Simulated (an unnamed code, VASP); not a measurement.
**ZrC: VASP beside the unnamed code**

```
Zr C
1.0
     1.79936    1.03886    2.93817
    -1.79936    1.03886    2.93817
     0.00000   -2.07772    2.93817
Zr C
1 1
Direct
  0.00065 0.00065 0.00065
  0.75060 0.75060 0.75060
```

Alike in both runs: functional PBE; k mesh 6 × 6 × 6; occupations gaussian, width 0.1 eV; no spin polarisation.

The unnamed code relaxed the structure, and its values are those at the end. VASP's run is a single point on that final structure, the one shown.

|  | VASP | unnamed code |
| --- | --- | --- |
| version | VASP 6.6.1 | unnamed code |
| potentials or method | VASP PAW PBE potentials, release 64 (Zr_sv, C) | scalar-relativistic, plane waves, PAW |
| plane-wave cutoff (eV) | 520 | 420 |
| valence electrons in the cell | 16 | 16 |

The unnamed code gave:

```
gap on the k mesh at the Fermi level (eV) : 0.54
least direct gap on the mesh (eV)         : 0.58
pressure (GPa)                            : -0.2
```

Task: Estimate VASP's values.

Result: gap on the k mesh at the Fermi level (eV): 0.54; least direct gap on the mesh (eV): 0.58; pressure (GPa): 0.0.

Cost of the runs:

|  | VASP | unnamed code |
| --- | --- | --- |
| wall time | not given | 9.5 s |
| run on | 1 core | 1 thread |
| processor | AMD EPYC 9R45 (Zen 5) | AMD EPYC 7R43 (Zen 3) |
| launch command | `mpirun -np 1 vasp_std > vasp.out` | `dft run input.yaml --threads 1 --pin off --max-ram 2048MiB --backend cpu --events-out ev --progress --plain --runs-dir out` |

Each time is that of a single run on a shared host, so it is rough. The unnamed code's time covers its whole relaxation, of 4 steps. The unnamed code was a development build. These times show the scale of the cost.
